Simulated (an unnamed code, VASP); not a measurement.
# TlBr: VASP beside the unnamed code

File INCAR:

```
ALGO = Normal
EDIFF = 1E-6
ENCUT = 500
GGA = PE
GGA_COMPAT = F
ISIF = 2
ISMEAR = 0
LASPH = T
LCHARG = F
LREAL = F
LWAVE = F
NBANDS = 17
NELM = 120
PREC = Accurate
SIGMA = 0.02
```

The input KPOINTS:

```
k-points
0
Gamma
  8 8 8
```

The input POSCAR:

```
TlBr
1.0
    4.1405909000      0.0000000000      0.0000000000
    0.0000000000      4.1405909000      0.0000000000
    0.0000000000      0.0000000000      4.1405909000
Tl Br
1 1
Direct
    0.0000000000      0.0000000000      0.0000000000
    0.5000000000      0.5000000000      0.5000000000
```

Input for the unnamed code:

```yaml
crystal:
  lattice:
    - [4.1405909, 0.0, 0.0]
    - [0.0, 4.1405909, 0.0]
    - [0.0, 0.0, 4.1405909]
  atoms:
    - { symbol: Tl, position: [0.0, 0.0, 0.0] }
    - { symbol: Br, position: [0.5, 0.5, 0.5] }
basis:
  ecutwfc: 420
kpoints:
  mp_grid: { grid: [8, 8, 8] }
hamiltonian:
  xc: pbe
scf:
  occupations: { method: gaussian, width: 0.02 }
output:
  forces: true
  stress: true
  eigenvalues: true
```

Alike in both runs: task single point; functional PBE; k mesh 8 × 8 × 8; occupations gaussian, width 0.02 eV; no spin polarisation.

|  | VASP | unnamed code |
| --- | --- | --- |
| version | VASP 6.6.1 | unnamed code |
| potentials or method | VASP PAW PBE potentials, release 64 (Tl_d, Br) | scalar-relativistic, plane waves, PAW |
| plane-wave cutoff (eV) | 500 | 420 |
| valence electrons in the cell | 20 | 20 |

VASP gave:

| Property | Result |
| --- | --- |
| gap on the k mesh at the Fermi level (eV) | 2.14 |
| least direct gap on the mesh (eV) | 2.14 |
| pressure (GPa) | -1.1 |

Q: What did the unnamed code give for the same quantities?

A: gap on the k mesh at the Fermi level (eV): 2.13; least direct gap on the mesh (eV): 2.13; pressure (GPa): -1.1.

With one functional, cell and mesh, what is left measures potentials, basis and numerics.

Spin-orbit coupling is off throughout.
